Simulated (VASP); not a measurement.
Runs of VASP 6.6.1 on Tl. The structure is cubic, space group Pm-3m (No. 221). The conventional cell has a = 3.251 Å, b = 3.251 Å, c = 3.251 Å, α = 90.00°, β = 90.00°, γ = 90.00°. Within 4.3 Å of Tl (site symmetry m-3m) lie 6 Tl at 3.25 Å. This isn't the form of Tl at room conditions, which is hcp.

```tsv
task	level	spin	cutoff (eV)	gap on the mesh (eV)	pressure (GPa)	moment (μB)
single point	PBE	non-collinear, zero start, SOC	500	-	-0.3	0.00
single point	PBE	off	500	none	0.0	-
electric field gradients	PBEsol	off	400	none	-2.4	-
electric field gradients	PBE	non-collinear, zero start, SOC	400	-	-0.3	0.00
single point	r2SCAN	off	550	none	(a)	-
```

Alike in all rows: potentials or basis VASP PAW PBE potentials, release 64 (Tl_d); cell as given; k mesh 13 × 13 × 13; smearing fermi-dirac 0.08 eV.

Task: Estimate the missing entries.

Result: (a) -1.4.

Caveats: spin-orbit coupling is left out, which moves the levels of the heavy elements (at least some runs); the PAW data sets were made with another functional, which shifts forces and pressure a little (at least some runs).

A k mesh can miss the band edges, and rows without SOC leave out spin-orbit coupling on Tl.

A gap of «none» marks levels without a gap at the run's occupations.

Time and hardware: 5 timed runs behind this needed 10 s to 2.1 min of wall time each (median 55 s), on one MPI rank of Intel Xeon (Emerald Rapids) or Intel Xeon 8481C. For example: PBE single point, 10 s; PBE single point with spin-orbit coupling, 55 s; r2SCAN single point, 2.1 min. The times give a sense of scale, and aren't a controlled comparison. The hosts were shared with other jobs.
